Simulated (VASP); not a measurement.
# HfB in VASP: settings compared, part 2 of 2

VASP 6.6.1. Earlier steps stand in the parts before.

## 6. Single point, r2SCAN, non-collinear spin, zero start, spin-orbit coupling

POSCAR

```
HfB
1.0
    0.0000000000      2.3100000000      2.3100000000
    2.3100000000      0.0000000000      2.3100000000
    2.3100000000      2.3100000000      0.0000000000
Hf B
1 1
Direct
    0.5000000000      0.5000000000      0.5000000000
    0.0000000000      0.0000000000      0.0000000000
```

INCAR.step1

```
SYSTEM = HfB
PREC     = Accurate       ! precision mode
ENCUT    = 550            ! plane-wave cutoff, eV
ISMEAR   = 1              ! smearing method
SIGMA    = 0.1            ! smearing width, eV
LREAL    = .FALSE.        ! projectors in reciprocal space
LASPH    = .TRUE.         ! aspherical terms in the spheres
NELM     = 200            ! most SCF steps
MAGMOM   = 0 0 0 0 0 0    ! initial moments
LSORBIT  = .TRUE.         ! spin-orbit coupling
GGA_COMPAT= .FALSE.      
LMAXMIX  = 4              ! l up to which the mixer works
NBANDS   = 25             ! bands
GGA      = PE             ! functional
ALGO     = Normal         ! electronic algorithm
EDIFF    = 1E-5           ! SCF threshold, eV
LWAVE    = .TRUE.         ! write WAVECAR
LCHARG   = .FALSE.        ! write CHGCAR
```

INCAR.step2

```
SYSTEM = HfB
PREC     = Accurate       ! precision mode
ENCUT    = 550            ! plane-wave cutoff, eV
EDIFF    = 1E-6           ! SCF threshold, eV
ISMEAR   = 1              ! smearing method
SIGMA    = 0.1            ! smearing width, eV
LREAL    = .FALSE.        ! projectors in reciprocal space
LASPH    = .TRUE.         ! aspherical terms in the spheres
NELM     = 200            ! most SCF steps
ALGO     = Normal         ! electronic algorithm
ISIF     = 2              ! what is computed and relaxed
LWAVE    = .FALSE.        ! write WAVECAR
LCHARG   = .FALSE.        ! write CHGCAR
MAGMOM   = 0 0 0 0 0 0    ! initial moments
LORBIT   = 11             ! projections on sites
LSORBIT  = .TRUE.         ! spin-orbit coupling
GGA_COMPAT= .FALSE.      
LORBMOM  = .TRUE.       
LMAXMIX  = 4              ! l up to which the mixer works
METAGGA  = R2SCAN         ! meta-GGA
LMIXTAU  = .TRUE.       
NBANDS   = 25             ! bands
ISTART   = 1
```

KPOINTS

```
regular mesh
0
G
  10 10 10
  0 0 0
```

Potentials or basis: VASP PAW PBE potentials, release 64 (Hf_pv, B).

Launch:

```console
$ cat potpaw_PBE.64/Hf_pv/POTCAR potpaw_PBE.64/B/POTCAR > POTCAR
$ cp INCAR.step1 INCAR
$ mpirun -np 1 vasp_ncl > vasp.out
$ cp INCAR.step2 INCAR
$ mpirun -np 1 vasp_ncl > vasp.out
```

OUTCAR:

```text
SYSTEM = HfB
   PREC = Accurate
   ENCUT = 550
   EDIFF = 1E-6
   ISMEAR = 1
   LREAL = .FALSE.
   LASPH = .TRUE.
   NELM = 200
   ISIF = 2
   LORBIT = 11
   LSORBIT = .TRUE.
   METAGGA = R2SCAN
   ISTART = 1

 ion  position               nearest neighbor table
   1  0.500  0.500  0.500-   2 2.31   2 2.31   2 2.31   2 2.31   2 2.31   2 2.31
   2  0.000  0.000  0.000-   1 2.31   1 2.31   1 2.31   1 2.31   1 2.31   1 2.31

  LATTYP: Found a face centered cubic cell.
 ALAT       =     4.6200000000

  Lattice vectors:

 A1 = (   0.0000000000,   2.3100000000,   2.3100000000)
 A2 = (   2.3100000000,   0.0000000000,   2.3100000000)
 A3 = (   2.3100000000,   2.3100000000,   0.0000000000)

Analysis of symmetry for initial positions (statically):
=====================================================================
 Subroutine PRICEL returns:
 Original cell was already a primitive cell.

 Routine SETGRP: Setting up the symmetry group for a
 face centered cubic supercell.

 Subroutine GETGRP returns: Found 48 space group operations
 (whereof 48 operations were pure point group operations)
 out of a pool of 48 trial point group operations.

The static configuration has the point symmetry O_h .

Analysis of symmetry for dynamics (positions and initial velocities):
=====================================================================
 Subroutine PRICEL returns:
 Original cell was already a primitive cell.

 Routine SETGRP: Setting up the symmetry group for a
 face centered cubic supercell.

 Subroutine GETGRP returns: Found 48 space group operations
 (whereof 48 operations were pure point group operations)
 out of a pool of 48 trial point group operations.

The dynamic configuration has the point symmetry O_h .

Analysis of structural, dynamic, and magnetic symmetry:
=====================================================================
 Subroutine PRICEL returns:
 Original cell was already a primitive cell.

 Routine SETGRP: Setting up the symmetry group for a
[... 882 lines left out ...]
  1         0.000  -0.000  -0.000
  2        -0.000   0.000  -0.000
 ----------------------------------------
           -0.000  -0.000  -0.000

 orbital moment (z)

 # of ion     p       d       tot
 ----------------------------------------
  1         0.000   0.000   0.000
  2         0.000   0.000   0.000
 ----------------------------------------
            0.000   0.000   0.000

 Spin-Orbit-Coupling matrix elements

 Ion:    1  E_soc:     -1.2964672
 l=   1
     0.0000000    -0.2087678    -0.2087678
    -0.2087678     0.0000000    -0.2087678
    -0.2087678    -0.2087678     0.0000000
 l=   2
     0.0000000    -0.0014717     0.0000000    -0.0014717    -0.0058384
    -0.0014717     0.0000000    -0.0043788    -0.0014717    -0.0014596
     0.0000000    -0.0043788     0.0000000    -0.0043788     0.0000000
    -0.0014717    -0.0014717    -0.0043788     0.0000000    -0.0014596
    -0.0058384    -0.0014596     0.0000000    -0.0014596     0.0000000
 l=   3
     0.0000000     0.0000000     0.0000000     0.0000000     0.0000000     0.0000000     0.0000000
     0.0000000     0.0000000     0.0000000     0.0000000     0.0000000     0.0000000     0.0000000
     0.0000000     0.0000000     0.0000000     0.0000000     0.0000000     0.0000000     0.0000000
     0.0000000     0.0000000     0.0000000     0.0000000     0.0000000     0.0000000     0.0000000
     0.0000000     0.0000000     0.0000000     0.0000000     0.0000000     0.0000000     0.0000000
     0.0000000     0.0000000     0.0000000     0.0000000     0.0000000     0.0000000     0.0000000
     0.0000000     0.0000000     0.0000000     0.0000000     0.0000000     0.0000000     0.0000000

 Ion:    2  E_soc:      0.0000244
 l=   1
     0.0000000     0.0000041     0.0000041
     0.0000041     0.0000000     0.0000041
     0.0000041     0.0000041     0.0000000
 l=   2
     0.0000000     0.0000000     0.0000000     0.0000000     0.0000000
     0.0000000     0.0000000     0.0000000     0.0000000     0.0000000
     0.0000000     0.0000000     0.0000000     0.0000000     0.0000000
     0.0000000     0.0000000     0.0000000     0.0000000     0.0000000
     0.0000000     0.0000000     0.0000000     0.0000000     0.0000000
 l=   3
     0.0000000     0.0000000     0.0000000     0.0000000     0.0000000     0.0000000     0.0000000
     0.0000000     0.0000000     0.0000000     0.0000000     0.0000000     0.0000000     0.0000000
     0.0000000     0.0000000     0.0000000     0.0000000     0.0000000     0.0000000     0.0000000
     0.0000000     0.0000000     0.0000000     0.0000000     0.0000000     0.0000000     0.0000000
     0.0000000     0.0000000     0.0000000     0.0000000     0.0000000     0.0000000     0.0000000
     0.0000000     0.0000000     0.0000000     0.0000000     0.0000000     0.0000000     0.0000000
     0.0000000     0.0000000     0.0000000     0.0000000     0.0000000     0.0000000     0.0000000

 total charge

# of ion       s       p       d       tot
------------------------------------------
    1        0.359   6.733   1.864   8.956
    2        0.814   1.155   0.000   1.969
--------------------------------------------------
tot          1.173   7.887   1.864  10.925

 magnetization (x)

# of ion       s       p       d       tot
------------------------------------------
    1        0.000   0.000   0.000   0.000
    2        0.000   0.000   0.000   0.000
--------------------------------------------------
tot          0.000   0.000   0.000   0.000

 magnetization (y)

# of ion       s       p       d       tot
------------------------------------------
    1        0.000   0.000   0.000   0.000
    2       -0.000   0.000   0.000   0.000
--------------------------------------------------
tot         -0.000   0.000   0.000   0.000

 magnetization (z)

# of ion       s       p       d       tot
------------------------------------------
    1        0.000   0.000  -0.000   0.000
    2        0.000   0.000   0.000   0.000
--------------------------------------------------
tot          0.000   0.000  -0.000   0.000
```

OUTCAR.step1:

```text
SYSTEM = HfB
   PREC = Accurate
   ENCUT = 550
   ISMEAR = 1
   LREAL = .FALSE.
[... 961 lines left out ...]
     0.0000000     0.0000000     0.0000000     0.0000000     0.0000000     0.0000000     0.0000000
     0.0000000     0.0000000     0.0000000     0.0000000     0.0000000     0.0000000     0.0000000
     0.0000000     0.0000000     0.0000000     0.0000000     0.0000000     0.0000000     0.0000000
     0.0000000     0.0000000     0.0000000     0.0000000     0.0000000     0.0000000     0.0000000
     0.0000000     0.0000000     0.0000000     0.0000000     0.0000000     0.0000000     0.0000000
     0.0000000     0.0000000     0.0000000     0.0000000     0.0000000     0.0000000     0.0000000

=======================================================================

 ========================================================
```

It took 8.5 min on 1 thread of Intel Xeon 8481C, shared host; peak memory 0.31 GiB.

What came out:

```
Free energy                                           : -53.8017 eV
Pressure                                              : 29.0 GPa
Net moment                                            : 0.00 μB per cell
Valence electrons inside the program's atomic spheres : Hf 8.96; B 1.97
```

Moments on the atoms (μB; x, y, z):
```
Hf  0.00 0.00 0.00
B   0.00 0.00 0.00
```

Caveat: the cell stands under pressure; the PAW data sets were made with another functional, which shifts forces and pressure a little.

## 7. Summary

```tsv
task	level	spin	cell	k mesh	cutoff (eV)	smearing	grid for exact exchange (PRECFOCK)	share of exact exchange	gap on the mesh (eV)	pressure (GPa)
relaxation of cell and atoms	B3LYP	off	relaxed from a = 3.267 Å, angles 60.0°, 2 atoms, atomic positions A	5 × 5 × 5	600	fermi-dirac 0.05 eV	Normal	0.2	none	0.0
single point	PBE	off	a = 3.267 Å, angles 60.0°, 2 atoms, atomic positions A	10 × 10 × 10	500	gaussian 0.02 eV	-	-	none	30.2
single point	PBEsol	off	a = 3.267, b = 3.267, c = 3.332 Å, angles 59.3, 59.3, 58.7°, 2 atoms, atomic positions A	10 × 10 × 10	500	fermi-dirac 0.05 eV	-	-	none	24.5
single point	RPBE	off	a = 3.267 Å, angles 60.0°, 2 atoms, atomic positions B	10 × 10 × 10	500	gaussian 0.05 eV	-	-	none	34.9
single point	r2SCAN	non-collinear, zero start, SOC	a = 3.267 Å, angles 60.0°, 2 atoms, atomic positions A	10 × 10 × 10	550	methfessel-paxton 0.1 eV	-	-	-	29.0
```

Alike in all rows: potentials or basis VASP PAW PBE potentials, release 64 (Hf_pv, B).

Caveats: some runs use coarse meshes; the PAW data sets were made with another functional, which shifts forces and pressure a little (at least some runs); spin-orbit coupling is left out, which moves the levels of the heavy elements (at least some runs); an odd number of electrons without spin polarisation forces a metal (at least some runs); a magnetic or distorted state may lie lower (at least some runs); the cell stands under pressure (at least some runs).

Absolute energies hang on the potentials; compare differences alone.
